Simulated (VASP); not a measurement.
SiC:

```
CELL_PARAMETERS angstrom
3.07600 0.00000 0.00000
-1.53800 2.66389 0.00000
0.00000 0.00000 5.04800
ATOMIC_POSITIONS crystal
Si 0.33333 0.66667 0.00000
Si 0.66667 0.33333 0.50000
C 0.33333 0.66667 0.38500
C 0.66667 0.33333 0.88500
```

| Quantity | Value |
| --- | --- |
| Program | VASP 6.6.1 |
| Task | relaxation of cell and atoms |
| Functional | LDA |
| Potentials or basis | VASP PAW LDA potentials, release 64 (Si, C) |
| Cutoff | 600 eV |
| k mesh | 9 × 9 × 4 |
| Occupations | gaussian, width 0.1 eV |
| Spin | no spin polarisation |

At the start: pressure -3.7 GPa; volume 10.34 Å³/atom.

Task: Where does the relaxation end?

Result: Over 5 steps the energy falls by 11.1 meV/atom and the volume is 10.15 Å³/atom (-1.9 %); space group P6_3mc (No. 186, to 0.1 Å) before and after.

The path:
```tsv
step	energy change (eV)	largest force (eV/Å)	pressure (GPa)	volume (Å³)
1	0.0000	0.7330	-3.74	41.36
2	-0.0072	0.6674	4.26	39.93
3	-0.0418	0.0782	0.20	40.58
4	-0.0418	0.0625	0.29	40.57
5	-0.0444	0.0131	0.17	40.59
```

Final structure:
```yaml
crystal:
  lattice:
    - [3.05549, 0.00000, 0.00000]
    - [-1.52774, 2.64613, 0.00000]
    - [0.00000, 0.00000, 5.02052]
  atoms:
    - { symbol: Si, position: [0.33333, 0.66667, 0.00473] }
    - { symbol: Si, position: [0.66667, 0.33333, 0.50473] }
    - { symbol: C, position: [0.33333, 0.66667, 0.38027] }
    - { symbol: C, position: [0.66667, 0.33333, 0.88027] }
```

Time and hardware: the LDA cell relaxation behind this (4 atoms in its input) needed 55 s of wall time on one MPI rank of Intel Xeon 8481C. Command: `mpirun -np 1 vasp_std > vasp.out`. The host was shared with other jobs, which can slow a run.
